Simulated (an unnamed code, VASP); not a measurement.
Two plane-wave programs on SiW

```
W Si
1.0
     0.00000    2.53693    2.53693
     2.53693    0.00000    2.53693
     2.53693    2.53693    0.00000
W Si
1 1
Direct
  0.00000 0.00000 0.00000
  0.50000 0.50000 0.50000
```

Alike in both runs: task relaxation of cell and atoms; functional PBE; k mesh 14 × 14 × 14; occupations fermi-dirac, width 0.1 eV; no spin polarisation.

|  | VASP | unnamed code |
| --- | --- | --- |
| version | VASP 6.6.1 | unnamed code |
| potentials or method | VASP PAW PBE potentials, release 64 (W_sv, Si) | PAW with the unnamed code's default frozen-core files, scalar-relativistic |
| plane-wave cutoff (eV) | 500 | 420 |
| valence electrons in the cell | 18 | 18 |

|  | VASP | unnamed code | unnamed code less VASP |
| --- | --- | --- | --- |
| relaxed volume (Å³/atom) | 15.88 | 15.88 | -0.004 |
| relaxed length of the cell vector where the two differ most in proportion (Å) | 3.555 | 3.554 | -0.0003 |

Neither program's run includes spin-orbit coupling.

Cost of the runs:

|  | VASP | unnamed code |
| --- | --- | --- |
| wall time | not given | 12 s |
| run on | 1 core | 1 thread |
| processor | Intel Xeon 8481C | Arm Neoverse V1 |
| launch command | `mpirun -np 1 vasp_std > vasp.out` | `dft run input.yaml --threads 1 --pin off --max-ram 3584MiB --backend cpu --events-out ev --progress --plain --runs-dir out` |

Each time is that of a single run on a host shared with other jobs, which can slow it. The unnamed code's time covers its whole relaxation, of 5 steps. The unnamed code was a development build. These times show the scale of the cost.
